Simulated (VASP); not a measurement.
Wanted: the native input for a VASP 6.6.1 run.

```
Task                   : single point
Functional             : PBE
Potentials or basis    : VASP PAW PBE potentials, release 64 (Ga_d, N)
Cutoff                 : 600 eV
k mesh                 : 10 × 10 × 10
Occupations            : gaussian, width 0.02 eV
Spin                   : no spin polarisation
Dipole correction      : no
Further INCAR settings : ALGO = Normal; EDIFF = 1e-06; NBANDS = 16
```

The structure of GaN lies in POSCAR:

```
GaN
1.0
    0.0000000000      2.2516686870      2.2516686870
    2.2516686870      0.0000000000      2.2516686870
    2.2516686870      2.2516686870      0.0000000000
Ga N
1 1
Direct
    0.0000000000      0.0000000000      0.0000000000
    0.2500000000      0.2500000000      0.2500000000
```

This cell differs from its parent crystal: strained cell.

The input as run:

INCAR

```
SYSTEM = GaN
PREC = Accurate ; ENCUT = 600
EDIFF = 1E-6 ; ISMEAR = 0
SIGMA = 0.02 ; LREAL = .False.
LASPH = .True. ; NELM = 120
ALGO = Normal ; ISIF = 2
LWAVE = .False. ; LCHARG = .False.
GGA = PE ; NBANDS = 16
GGA_COMPAT = .False.
```

KPOINTS

```
regular mesh
0
Gamma
  10 10 10
  0 0 0
```

Potentials or basis: VASP PAW PBE potentials, release 64 (Ga_d, N).

Command:

```bash
$ cat potpaw_PBE.64/Ga_d/POTCAR potpaw_PBE.64/N/POTCAR > POTCAR
$ mpirun -np 1 vasp_std > vasp.out
```

Results of the run:

- Pressure: 5.4 GPa
- Band gap on the k mesh: 1.74 eV

Caveat: the cell differs from its parent crystal (strained cell); the cell stands under pressure.

It took 22 s on 1 thread of Intel(R) Xeon(R) Processor (Emerald Rapids) (shared host), peak memory 0.17 GiB.
